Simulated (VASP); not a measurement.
# ZnS in VASP: a series of runs

Runs on ZnS. Level: PBE+D3(BJ). Tasks: single point.

Program: VASP 6.6.1. These are calculated values, not measurements. Logs are shortened: lines on timing, memory, paths and dates and some standing lists are left out, and cuts for length are marked.

### Step 1. The cell of the first run

The cell holds a slab with vacuum, 16 atoms: a = 7.588 Å, b = 6.235 Å, c = 24.966 Å, α = 90.00°, β = 90.00°, γ = 90.00°.

### Step 2. Single point, PBE+D3(BJ)

INCAR reads:

```
SYSTEM = ZnS
ALGO = Normal
DIPOL = 0.5 0.5 0.408
EDIFF = 1E-6
ENCUT = 400
GGA = PE
GGA_COMPAT = .FALSE.
IDIPOL = 3
ISIF = 2
ISMEAR = 0
IVDW = 12
LASPH = .TRUE.
LCHARG = .FALSE.
LDIPOL = .TRUE.
LREAL = .FALSE.
LWAVE = .FALSE.
NBANDS = 86
NELM = 120
NELMDL = -8
PREC = Accurate
SIGMA = 0.05
```

KPOINTS reads:

```
k-points
0
G
  2 3 1
  0 0 0
```

POSCAR reads:

```
ZnS
1.0
    7.5878855819      0.0000000000      0.0000000000
    0.0000000000      6.2354893696      0.0000000000
    0.0000000000      0.0000000000     24.9662677833
Zn S
8 8
Direct
    0.5000000000      0.9943873708      0.3204323558
    0.0000000000      0.9943873708      0.3204323558
    0.7500000000      0.4943873708      0.3643002240
    0.2500000000      0.4943873708      0.3643002240
    0.7481246921      0.9868673286      0.4558243771
    0.2507993169      0.9900040025      0.4543579708
    0.0010353099      0.4535414077      0.4909015449
    0.5014421432      0.4385255531      0.4765775566
    0.5000000000      0.6206126292      0.3204323558
    0.0000000000      0.6206126292      0.3204323558
    0.7500000000      0.1206126292      0.3643002240
    0.2500000000      0.1206126292      0.3643002240
    0.7528987602      0.6108674836      0.4546480259
    0.2494517026      0.6121898189      0.4547725182
    0.0001520480      0.0942738051      0.4998558168
    0.4984991409      0.0964919063      0.5015516967
```

Potentials or basis: VASP PAW PBE potentials, release 64 (Zn, S).

The run is started by

```sh
$ cat potpaw_PBE.64/Zn/POTCAR potpaw_PBE.64/S/POTCAR > POTCAR
$ mpirun -np 1 vasp_std > vasp.out
```

OUTCAR:

```text
SYSTEM = ZnS
   EDIFF = 1E-6
   ENCUT = 400
   GGA = PE
   ISIF = 2
   ISMEAR = 0
   IVDW = 12
   LASPH = .TRUE.
   LREAL = .FALSE.
   NELM = 120
   NELMDL = -8
   PREC = Accurate
 IVDW          = 12

 ion  position               nearest neighbor table
   1  0.500  0.994  0.320-  11 2.33  12 2.33   9 2.33
   2  0.000  0.994  0.320-  11 2.33  12 2.33  10 2.33
   3  0.750  0.494  0.364-   9 2.33  10 2.33  11 2.33  13 2.37
   4  0.250  0.494  0.364-   9 2.33  10 2.33  12 2.33  14 2.38
   5  0.748  0.987  0.456-  15 2.31  16 2.31  13 2.35  11 2.43
   6  0.251  0.990  0.454-  15 2.31  16 2.32  14 2.36  12 2.39
   7  0.001  0.454  0.491-  15 2.25  13 2.31  14 2.31
   8  0.501  0.439  0.477-  16 2.22  13 2.26  14 2.26
   9  0.500  0.621  0.320-   3 2.33   4 2.33   1 2.33
  10  0.000  0.621  0.320-   3 2.33   4 2.33   2 2.33
  11  0.750  0.121  0.364-   1 2.33   2 2.33   3 2.33   5 2.43
  12  0.250  0.121  0.364-   1 2.33   2 2.33   4 2.33   6 2.39
  13  0.753  0.611  0.455-   8 2.26   7 2.31   5 2.35   3 2.37
  14  0.249  0.612  0.455-   8 2.26   7 2.31   6 2.36   4 2.38
  15  0.000  0.094  0.500-   7 2.25   5 2.31   6 2.31
  16  0.498  0.096  0.502-   8 2.22   5 2.31   6 2.32

  LATTYP: Found a simple orthorhombic cell.
 ALAT       =     6.2354893696
 B/A-ratio  =     1.2168869406
 C/A-ratio  =     4.0038987004

  Lattice vectors:

 A1 = (   0.0000000000,  -6.2354893696,   0.0000000000)
 A2 = (   7.5878855819,   0.0000000000,   0.0000000000)
 A3 = (   0.0000000000,   0.0000000000,  24.9662677833)

Analysis of symmetry for initial positions (statically):
=====================================================================
 Subroutine PRICEL returns:
 Original cell was already a primitive cell.

 Routine SETGRP: Setting up the symmetry group for a
 simple orthorhombic supercell.

 Subroutine GETGRP returns: Found  1 space group operations
 (whereof  1 operations were pure point group operations)
 out of a pool of  8 trial point group operations.

The static configuration has the point symmetry C_1 .

Analysis of symmetry for dynamics (positions and initial velocities):
=====================================================================
 Subroutine PRICEL returns:
 Original cell was already a primitive cell.

 Routine SETGRP: Setting up the symmetry group for a
 simple orthorhombic supercell.

 Subroutine GETGRP returns: Found  1 space group operations
 (whereof  1 operations were pure point group operations)
 out of a pool of  8 trial point group operations.

The dynamic configuration has the point symmetry C_1 .

 Subroutine INISYM returns: Found  1 space group operations
 (whereof  1 operations are pure point group operations),
 and found     1 'primitive' translations

----------------------------------------------------------------------------------------

                                     Primitive cell

  volume of cell :    1181.2585

  direct lattice vectors                    reciprocal lattice vectors
     7.587885582  0.000000000  0.000000000     0.131789019  0.000000000  0.000000000
     0.000000000  6.235489370  0.000000000     0.000000000  0.160372337  0.000000000
     0.000000000  0.000000000 24.966267783     0.000000000  0.000000000  0.040054044

  length of vectors
     7.587885582  6.235489370 24.966267783     0.131789019  0.160372337  0.040054044

  position of ions in fractional coordinates (direct lattice)
     0.500000000  0.994387371  0.320432356
     0.000000000  0.994387371  0.320432356
     0.750000000  0.494387371  0.364300224
     0.250000000  0.494387371  0.364300224
     0.748124692  0.986867329  0.455824377
     0.250799317  0.990004003  0.454357971
[... 8 lines left out ...]
     0.000152048  0.094273805  0.499855817
     0.498499141  0.096491906  0.501551697

  ion indices of the primitive-cell ions
   primitive index   ion index
                 1           1
                 2           2
                 3           3
                 4           4
                 5           5
                 6           6
[... 8 lines left out ...]
                15          15
                16          16

----------------------------------------------------------------------------------------

 KPOINTS: k-points

Automatic generation of k-mesh.
 Grid dimensions read from file:
 generate k-points for:    2    3    1

 Generating k-lattice:

  Cartesian coordinates                     Fractional coordinates (reciprocal lattice)
     0.065894510  0.000000000  0.000000000     0.500000000  0.000000000  0.000000000
     0.000000000  0.053457446  0.000000000     0.000000000  0.333333333  0.000000000
     0.000000000  0.000000000  0.040054044     0.000000000  0.000000000  1.000000000

  Length of vectors
     0.065894510  0.053457446  0.040054044

  Shift w.r.t. Gamma in fractional coordinates (k-lattice)
     0.000000000  0.000000000  0.000000000

 Subroutine IBZKPT returns following result:
 ===========================================

 Found      4 irreducible k-points:

 Following reciprocal coordinates:
            Coordinates               Weight
  0.000000  0.000000  0.000000      1.000000
  0.500000  0.000000  0.000000      1.000000
  0.000000  0.333333  0.000000      2.000000
  0.500000  0.333333  0.000000      2.000000
   k-points           NKPTS =      4   k-points in BZ     NKDIM =      4   number of bands    NBANDS=     86
   number of dos      NEDOS =    301   number of ions     NIONS =     16
   total plane-waves  NPLWV = 352800
   dimension x,y,z NGX =    50 NGY =   42 NGZ =  168
   dimension x,y,z NGXF=   100 NGYF=   84 NGZF=  336
   ions per type =               8   8
   NGX,Y,Z   is equivalent  to a cutoff of  10.95, 11.20, 11.19 a.u.
   NGXF,Y,Z  is equivalent  to a cutoff of  21.91, 22.40, 22.37 a.u.
 SYSTEM =  ZnS
   PREC   = accura    normal or accurate (medium, high low for compatibility)
   ISTART =      0    job   : 0-new  1-cont  2-samecut
   ICHARG =      2    charge: 1-file 2-atom 10-const
   ISPIN  =      1    spin polarized calculation?
   LNONCOLLINEAR =      F non collinear calculations
   LSORBIT =      F    spin-orbit coupling
   LASPH  =      T    aspherical Exc in radial PAW
   ENCUT  =  400.0 eV  29.40 Ry    5.42 a.u.  12.37 10.17 40.71*2*pi/ulx,y,z
   NELM   =    120;   NELMIN=  2; NELMDL= -8     # of ELM steps
   EDIFF  = 0.1E-05   stopping-criterion for ELM
   LREAL  =      F    real-space projection
   EDIFFG = 0.1E-04   stopping-criterion for IOM
   NSW    =      0    number of steps for IOM
   IBRION =     -1    ionic relax: 0-MD 1-quasi-New 2-CG
   NFREE  =      0    steps in history (QN), initial steepest desc. (CG)
   ISIF   =      2    stress and relaxation
   ISYM   =      2    0-nonsym 1-usesym 2-fastsym
   POTIM  = 0.5000    time-step for ionic-motion
   TEBEG  =    0.0;   TEEND  =   0.0 temperature during run
   PSTRESS=    0.0 pullay stress
   NELECT =     144.0000    total number of electrons
   NUPDOWN=      -1.0000    fix difference up-down
   EMIN   =  10.00;   EMAX   =-10.00  energy-range for DOS
   EFERMI =   0.00;   METHOD = LEGACY
   ISMEAR =     0;   SIGMA  =   0.05  broadening in eV -4-tet -1-fermi 0-gaus
   EFERMI_NEDOS =   21; number of points for ismear=-14 and -15
   IALGO  =     38    algorithm
   IMIX   =      4    mixing-type and parameters
     AMIX     =   0.40;   BMIX     =  1.00
     AMIX_MAG =   1.60;   BMIX_MAG =  1.00
  volume/ion in A,a.u.               =      73.83       498.22
  Fermi-wavevector in a.u.,A,eV,Ry     =   0.811735  1.533956  8.965055  0.658913
  Thomas-Fermi vector in A             =   1.921148
   LORBIT       =      0    0 simple, 1 ext, 2 COOP (PROOUT), +10 PAW based schemes
   GGA     = PE    functional components
   LHFCALC =     F    Hartree Fock is set to
   AEXX    =    0.0000 exact exchange contribution
   IVDW    =    12    specifies the selected vdW correction
   LEPSILON=     F    determine dielectric tensor
   LRPA    =     F    only Hartree local field effects (RPA)
 non-spin polarized calculation
 Gauss-broadening in eV      SIGMA  =   0.05
  energy-cutoff  :      400.00
  volume of cell :     1181.26
 maximum number of plane-waves:     21498
 NGX is ok and might be reduce to    50

 dipolmoment           0.000000      0.000000     -0.000003 electrons x Angstroem

 number of electron     144.0000040 magnetization

 dipolmoment           0.000000      0.000000      0.101936 electrons x Angstroem

 Free energy of the ion-electron system (eV)
  ---------------------------------------------------
  ext. energy  EPLUGINS =         0.00000000
  ---------------------------------------------------
  free energy    TOTEN  =       -51.32297029 eV

  energy without entropy =      -51.32297029  energy(sigma->0) =      -51.32297029

 E-fermi :  -3.1052     XC(G=0):  -3.0860

 val. band max:       -3.3258586605   @ k =   0.0000   0.0000   0.0000
 cond. band min:      -1.7196595220   @ k =   0.0000   0.0000   0.0000
 fundamental gap:      1.6061991385
 Fermi energy:        -3.1051500172

 k-point     1 :       0.0000    0.0000    0.0000
  band No.  band energies     occupation
      1     -16.4648      2.00000
      2     -16.0183      2.00000
      3     -15.9244      2.00000
      4     -15.6189      2.00000
      5     -15.2054      2.00000
      6     -14.9857      2.00000
[... 76 lines left out ...]
     83       1.5796      0.00000
     84       1.8656      0.00000

 k-point     2 :       0.5000    0.0000    0.0000
  band No.  band energies     occupation
      1     -16.2318      2.00000
      2     -16.2168      2.00000
      3     -15.8298      2.00000
      4     -15.8193      2.00000
      5     -15.0951      2.00000
      6     -15.0727      2.00000
[... 76 lines left out ...]
     83       1.8572      0.00000
     84       1.9092      0.00000

 k-point     3 :       0.0000    0.3333    0.0000
  band No.  band energies     occupation
      1     -16.3088      2.00000
      2     -16.0538      2.00000
      3     -15.8464      2.00000
      4     -15.6884      2.00000
      5     -15.2922      2.00000
      6     -14.9724      2.00000
[... 76 lines left out ...]
     83       1.5230      0.00000
     84       1.9793      0.00000

 k-point     4 :       0.5000    0.3333    0.0000
  band No.  band energies     occupation
      1     -16.1035      2.00000
      2     -16.0914      2.00000
      3     -15.8807      2.00000
      4     -15.8700      2.00000
      5     -15.1473      2.00000
      6     -15.1191      2.00000
[... 76 lines left out ...]
     83       2.1751      0.00000
     84       2.2357      0.00000
 [bands above 84 left out]

------------------------ aborting loop because EDIFF is reached ----------------------------------------

 vacuum level on the upper side and lower side of the slab       (xc-potential included)         0.183        -0.253

 Edisp (eV)   -3.46000

 E8    (eV) :    -1.4293

  FORCE on cell =-STRESS in cart. coord.  units (eV):
  Direction    XX          YY          ZZ          XY          YZ          ZX
  --------------------------------------------------------------------------------------
  -------------------------------------------------------------------------------------
  Total      -0.91075    -3.66902    -2.58910     0.00617     1.47449     0.03360
  in kB      -1.23528    -4.97640    -3.51168     0.00837     1.99989     0.04557
  external pressure =       -3.24 kB  Pullay stress =        0.00 kB

 VOLUME and BASIS-vectors are now :
 -----------------------------------------------------------------------------
  energy-cutoff  :      400.00
  volume of cell :     1181.26
      direct lattice vectors                 reciprocal lattice vectors
     7.587885582  0.000000000  0.000000000     0.131789019  0.000000000  0.000000000
     0.000000000  6.235489370  0.000000000     0.000000000  0.160372337  0.000000000
     0.000000000  0.000000000 24.966267783     0.000000000  0.000000000  0.040054044

 POSITION                                       TOTAL-FORCE (eV/Angst)
 -----------------------------------------------------------------------------------
      3.79394      6.20049      8.00000         0.023542     -0.918793      1.213467
      0.00000      6.20049      8.00000        -0.021331     -0.959760      1.203611
      5.69091      3.08275      9.09522         0.102843      0.517598     -0.358075
      1.89697      3.08275      9.09522        -0.100987      0.545187     -0.319056
      5.67668      6.15360     11.38023        -0.057549      0.152456      0.065343
      1.90304      6.17316     11.34362         0.044620      0.060069      0.174884
[... 8 lines left out ...]
      0.00115      0.58784     12.47953         0.006760      0.175133      0.212668
      3.78255      0.60167     12.52187         0.034684      0.025433     -0.108508
 -----------------------------------------------------------------------------------
    total drift:                                0.000628      0.000598     -0.002836

  FREE ENERGIE OF THE ION-ELECTRON SYSTEM (eV)
  ---------------------------------------------------
  free  energy   TOTEN  =       -54.7829693037 eV

  energy  without entropy=      -54.7829693037  energy(sigma->0) =      -54.78296930

 vacuum level on the upper side and lower side of the slab         2.176         1.753
```

Wall time 23 min (1 thread of Oxide Virtual Turin-like, shared host); peak memory 0.76 GiB.

Results:

- Free energy: -54.7830 eV
- Largest force: 1.540 eV/Å
- Band gap on the k mesh: 1.61 eV
- Dispersion energy per atom: -0.216 eV

Forces on the atoms (eV/Å):
```
Zn   0.024 -0.919  1.213
Zn  -0.021 -0.960  1.204
Zn   0.103  0.518 -0.358
Zn  -0.101  0.545 -0.319
Zn  -0.058  0.152  0.065
Zn   0.045  0.060  0.175
Zn   0.030 -0.377 -0.761
Zn  -0.038 -0.145  0.112
S    0.000  0.234 -0.294
S    0.007  0.267 -0.380
S   -0.030  0.103 -0.573
S    0.021  0.144 -0.667
S    0.166  0.104  0.247
S   -0.188  0.073  0.232
S    0.007  0.175  0.213
S    0.035  0.025 -0.109
```

### Step 3. Single point, PBE+D3(BJ)

This run uses another cell than the first one.

INCAR reads:

```
  PREC = Accurate
  ENCUT = 400
  EDIFF = 1E-6
  ISMEAR = 0
  SIGMA = 0.05
  LREAL = False
  LASPH = True
  NELM = 120
  ALGO = Normal
  ISIF = 2
  LWAVE = False
  LCHARG = False
  LDIPOL = True
  IDIPOL = 3
  DIPOL = 0.5 0.5 0.412
  GGA = PE
  IVDW = 12
  NBANDS = 86
  GGA_COMPAT = False
  NELMDL = -8
```

KPOINTS reads:

```
Automatic mesh
0
Gamma
  2 3 1
```

POSCAR reads:

```
ZnS
1.0
    7.5878855742      0.0000000000      0.0000000000
    0.0000000000      6.2354893669      0.0000000000
    0.0000000000      0.0000000000     24.7115677788
Zn S
8 8
Direct
    0.5000000000      0.9943873708      0.3237350245
    0.0000000000      0.9943873708      0.3237350245
    0.7500000000      0.4943873708      0.3680550350
    0.2500000000      0.4943873708      0.3680550350
    0.7560979523      0.9868642785      0.4598376732
    0.2407337892      0.9884450005      0.4597509626
    0.0003256622      0.4444918272      0.4832113330
    0.5007716535      0.4693329242      0.4993841956
    0.5000000000      0.6206126292      0.3237350245
    0.0000000000      0.6206126292      0.3237350245
    0.7500000000      0.1206126292      0.3680550350
    0.2500000000      0.1206126292      0.3680550350
    0.7485736608      0.6123067167      0.4584058075
    0.2526496120      0.6132582501      0.4593468183
   -0.0018861081      0.1015245890      0.5071244547
    0.4986098651      0.1015582814      0.5030514137
```

Potentials or basis: VASP PAW PBE potentials, release 64 (Zn, S).

The run is started by

```sh
$ cat potpaw_PBE.64/Zn/POTCAR potpaw_PBE.64/S/POTCAR > POTCAR
$ mpirun -np 1 vasp_std > vasp.out
```

It took 19 min on 1 thread of Oxide Virtual Turin-like, shared host; peak memory 0.71 GiB.

Results (log left out):

* Free energy: -54.6346 eV
* Largest force: 1.559 eV/Å
* Band gap on the k mesh: 1.57 eV
* Dispersion energy per atom: -0.216 eV

Forces in eV/Å, atoms in the order of the input:
```
Zn   0.008 -0.959  1.230
Zn  -0.004 -0.884  1.203
Zn  -0.109  0.464 -0.446
Zn   0.110  0.499 -0.363
Zn  -0.288  0.241  0.102
Zn   0.288  0.208  0.129
Zn   0.013 -0.117 -0.012
Zn   0.008 -0.787 -0.921
S   -0.008  0.265 -0.378
S    0.009  0.229 -0.270
S    0.053  0.126 -0.635
S   -0.070  0.135 -0.629
S   -0.134  0.177  0.444
S    0.070  0.157  0.306
S    0.032 -0.018  0.060
S    0.022  0.264  0.181
```

Levels at points of the mesh, in eV from the valence-band top:
```tsv
k point	band 70	band 71	band 72	band 73	band 74	band 75
(0.00, 0.00, 0.00)	-0.43	-0.37	0.00	1.57	2.32	2.45
(0.50, 0.00, 0.00)	-0.82	-0.52	-0.39	2.18	2.25	2.60
```
